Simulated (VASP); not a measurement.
Crystal: HgTe.

```xyz
2
Lattice="0.0000 3.2775 3.2775 3.2775 0.0000 3.2775 3.2775 3.2775 0.0000" Properties=species:S:1:pos:R:3 pbc="T T T"
Hg    0.0000    0.0000    0.0000
Te    4.9163    4.9163    4.9163
```

Base run:

```yaml
Program: VASP 6.6.1
Functional: PBE0
Potentials_or_basis: VASP PAW PBE potentials, release 64 (Hg, Te)
Cutoff: 520 eV
k_mesh: 4 × 4 × 4
Occupations: fermi-dirac, width 0.05 eV
Spin: no spin polarisation
```

Its results: band gap on the k mesh 0.62 eV; pressure 0.4 GPa.

Q: The run is repeated on the same cell with these changes: functional from PBE0 to HSE06. What comes out?

A: Band gap on the k mesh zero (filled and empty bands touch); pressure 0.5 GPa.

Caveats: some runs use coarse meshes; the PAW data sets were made with another functional, which shifts forces and pressure a little; spin-orbit coupling is left out, which moves the levels of the heavy elements.

Wall-clock times with 2 atoms in the input: HSE06 single point, 10 min; PBE0 single point, 71 min. They ran on one MPI rank of Intel Xeon Platinum 8259CL (Skylake/Cascade Lake). Each time covers all that its run computed. The hosts were shared with other jobs.
